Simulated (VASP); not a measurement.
Wanted: the native input for a VASP 6.6.1 run.

| Item | Value |
| --- | --- |
| Task | electric field gradients |
| Functional | LDA |
| Potentials or basis | VASP PAW LDA potentials, release 64 (Zr_sv, Ga_d) |
| Cutoff | 520 eV |
| k mesh | 12 × 12 × 12 |
| Occupations | fermi-dirac, width 0.03 eV |
| Spin | no spin polarisation |
| Dipole correction | no |
| Further INCAR settings | ALGO = Normal; EDIFF = 1e-08; NBANDS = 34 |

The structure of ZrGa3 lies in POSCAR:

```
ZrGa3
1.0
   -1.9986493898      1.9986493898      4.3934048159
    1.9986493898     -1.9986493898      4.3934048159
    1.9986493898      1.9986493898     -4.3934048159
Zr Ga
1 3
Direct
    0.0000000000      0.0000000000      0.0000000000
    0.5000000000      0.5000000000      0.0000000000
    0.7500000000      0.2500000000      0.5000000000
    0.2500000000      0.7500000000      0.5000000000
```

One way to write it, as run:

INCAR

```
SYSTEM = ZrGa3
PREC = Accurate
ENCUT = 520
EDIFF = 1E-8
ISMEAR = -1
SIGMA = 0.03
LREAL = .FALSE.
LASPH = .TRUE.
NELM = 60
ALGO = Normal
ISIF = 2
LWAVE = .FALSE.
LCHARG = .FALSE.
LEFG = .TRUE.
NBANDS = 34
```

KPOINTS

```
regular mesh
0
G
  12 12 12
  0 0 0
```

Potentials or basis: VASP PAW LDA potentials, release 64 (Zr_sv, Ga_d).

Launch:

```sh
$ cat potpaw_LDA.64/Zr_sv/POTCAR potpaw_LDA.64/Ga_d/POTCAR > POTCAR
$ mpirun -np 1 vasp_std > vasp.out
```

It gave:

```yaml
Pressure: -6.9 GPa
Band_gap_on_the_k_mesh: zero (an odd number of electrons rules out a gap without spin polarisation)
Largest_electric_field_gradient_by_atom: Zr -45.8; Ga +95.6, -46.1 (each value once) V/Å²
```

Caveat: the stress differs along the axes, from -10 to -1 GPa; without QUAD_EFG the Cq values of the log hold for a quadrupole moment of 1 mb, not for the nuclei.

It took 9.5 min on 1 thread of Intel Xeon 8481C (shared host), peak memory 0.44 GiB.
